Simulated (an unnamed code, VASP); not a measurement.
**CsSnBr3 in VASP and in the unnamed code**

The input INCAR:

```
SYSTEM = CsSnBr3
PREC = Accurate
ENCUT = 500
EDIFF = 1E-6
ISMEAR = -1
SIGMA = 0.05
LREAL = .False.
LASPH = .True.
NELM = 120
ALGO = Normal
ISIF = 2
LWAVE = .False.
LCHARG = .False.
GGA = PS
NBANDS = 30
GGA_COMPAT = .False.
```

File KPOINTS:

```
regular mesh
0
Gamma
  5 5 5
  0 0 0
```

Contents of POSCAR:

```
CsSnBr3
1.0
    5.9158434427      0.0000000000      0.0000000000
    0.0000000000      5.9158434427      0.0000000000
    0.0000000000      0.0000000000      5.9158434427
Cs Sn Br
1 1 3
Direct
    0.0000000000      0.0000000000      0.0000000000
    0.5000000000      0.5000000000      0.5000000000
    0.0000000000      0.5000000000      0.5000000000
    0.5000000000      0.5000000000      0.0000000000
    0.5000000000      0.0000000000      0.5000000000
```

File input.yaml:

```yaml
crystal:
  lattice:
    - [5.9158434427, 0.0, 0.0]
    - [0.0, 5.9158434427, 0.0]
    - [0.0, 0.0, 5.9158434427]
  atoms:
    - { symbol: Cs, position: [0.0, 0.0, 0.0] }
    - { symbol: Sn, position: [0.5, 0.5, 0.5] }
    - { symbol: Br, position: [0.0, 0.5, 0.5] }
    - { symbol: Br, position: [0.5, 0.5, 0.0] }
    - { symbol: Br, position: [0.5, 0.0, 0.5] }
kpoints:
  mp_grid: { grid: [5, 5, 5] }
scf:
  occupations: { method: fermi_dirac, width: 0.05 }
hamiltonian:
  xc: pbesol
  pseudopotentials: { kind: all_electron, lapw: { basis_error: 0.001 } }
output:
  forces: true
  stress: true
  eigenvalues: true
```

Change from the starting cell: volume scaled by 1.04.

Alike in both runs: task single point; functional PBEsol; k mesh 5 × 5 × 5; occupations fermi-dirac, width 0.05 eV; no spin polarisation.

```csv
,VASP,unnamed code
version,VASP 6.6.1,unnamed code
potentials or method,"VASP PAW PBE potentials, release 64 (Cs_sv, Sn_d, Br), cutoff 500 eV","all-electron LAPW, scalar-relativistic"
```

```csv
,VASP,unnamed code,unnamed code less VASP
gap on the k mesh at the Fermi level (eV),1.90,1.90,+0.002
least direct gap on the mesh (eV),1.90,1.90,+0.002
pressure (GPa),-1.5,-1.5,+0.01
```

VASP's potentials were made for PBE, not for PBEsol. The unnamed code ran all-electron here, and VASP with PAW potentials.

Spin-orbit coupling is off throughout.

How long it took:

|  | VASP | unnamed code |
| --- | --- | --- |
| wall time | not given | 5.4 s |
| run on | 1 core | 4 threads |
| processor | Intel Xeon 8259CL | AMD EPYC 7R13 (Zen 3) |
| launch command | `mpirun -np 1 vasp_std > vasp.out` | `dft run input.yaml --threads 4 --pin off --max-ram 12288MiB --backend cpu --events-out ev --progress --plain --runs-dir out` |

Each run was timed once on a shared host, so it is rough. A time includes anything else that the run computed. The unnamed code was a development build. These times show the scale of the cost.
